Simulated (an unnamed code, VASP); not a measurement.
**One calculation of MgBe2SO2, two programs**

File INCAR:

```
SYSTEM = MgBe2SO2
ALGO = Normal
EDIFF = 1E-6
EDIFFG = -0.01
ENCUT = 600
GGA = PE
IBRION = 2
ISIF = 3
ISMEAR = 0
LASPH = .True.
LCHARG = .False.
LREAL = .False.
LWAVE = .False.
NELM = 100
NSW = 100
PREC = Accurate
SIGMA = 0.1
```

File KPOINTS:

```
k-points
0
Gamma
  18 18 4
  0 0 0
```

Contents of POSCAR:

```
MgBe2SO2
1.0
    2.7287895804      0.0000000000      0.0000000000
   -1.3643947902      2.3632010982      0.0000000000
    0.0000000000      0.0000000000     12.0784892524
Mg Be S O
1 2 1 2
Direct
    0.0000000000      0.0000000000      0.4444563257
    0.0000000000      0.0000000000      0.7409896962
    0.3333333333      0.6666666667      0.2290342947
    0.6666666667      0.3333333333      0.0283016863
    0.0000000000      0.0000000000      0.2612352752
    0.3333333333      0.6666666667      0.7359826919
```

Input for the unnamed code:

```yaml
crystal:
  lattice:
    - [2.7287895804, 0.0, 0.0]
    - [-1.3643947902, 2.3632010982, 0.0]
    - [0.0, 0.0, 12.0784892524]
  atoms:
    - { symbol: Mg, position: [0.0, 0.0, 0.4444563257] }
    - { symbol: Be, position: [0.0, 0.0, 0.7409896962] }
    - { symbol: Be, position: [0.3333333333, 0.6666666667, 0.2290342947] }
    - { symbol: S, position: [0.6666666667, 0.3333333333, 0.0283016863] }
    - { symbol: O, position: [0.0, 0.0, 0.2612352752] }
    - { symbol: O, position: [0.3333333333, 0.6666666667, 0.7359826919] }
basis:
  ecutwfc: 420
kpoints:
  mp_grid: { grid: [18, 18, 4] }
hamiltonian:
  xc: pbe
scf:
  occupations: { method: gaussian, width: 0.1 }
output:
  forces: true
  stress: true
  eigenvalues: true
  write_density: true
  write_potential: true
  elf: true
  volumetric_format: npy
relax:
  adjacent_minimum: "off"
  f_tol: 0.01
  max_steps: 80
  cell: { stress_tol: 0.05 }
```

Change from the starting cell: species swapped into the Nb2CuCS2 type (P3m1, No. 156).

Alike in both runs: task relaxation of cell and atoms; functional PBE; k mesh 18 × 18 × 4; occupations gaussian, width 0.1 eV; no spin polarisation.

|  | VASP | unnamed code |
| --- | --- | --- |
| version | VASP 6.6.1 | unnamed code |
| potentials or method | VASP PAW PBE potentials, release 64 (Mg, Be, S, O) | scalar-relativistic, plane waves, PAW |
| plane-wave cutoff (eV) | 600 | 420 |
| valence electrons in the cell | 24 | 32 |

|  | VASP | unnamed code | unnamed code less VASP |
| --- | --- | --- | --- |
| gap on the k mesh at the Fermi level, each at its own relaxed structure (eV) | none | none | - |
| relaxed volume (Å³/atom) | 13.01 | 13.12 | +0.109 |
| relaxed length of the cell vector where the two differ most in proportion (Å) | 12.068 | 12.171 | +0.1026 |

A gap of «none» marks a metal or a gap that the smearing closes. VASP's potentials hold 24 valence electrons a cell and the unnamed code's 32, so a difference there can come from the potentials and not from the codes.

How long it took:

- unnamed code: 101 s of wall time on 1 thread of an Intel Xeon 6975P-C (Granite Rapids), started by `dft run input.yaml --threads 1 --pin off --max-ram 2560MiB --backend cpu --events-out ev --progress --plain --runs-dir out`.

Each time is that of a single run on a host shared with other jobs, which can slow it. The unnamed code's time covers its whole relaxation, of 7 steps. The unnamed code was a development build. These times show the scale of the cost.
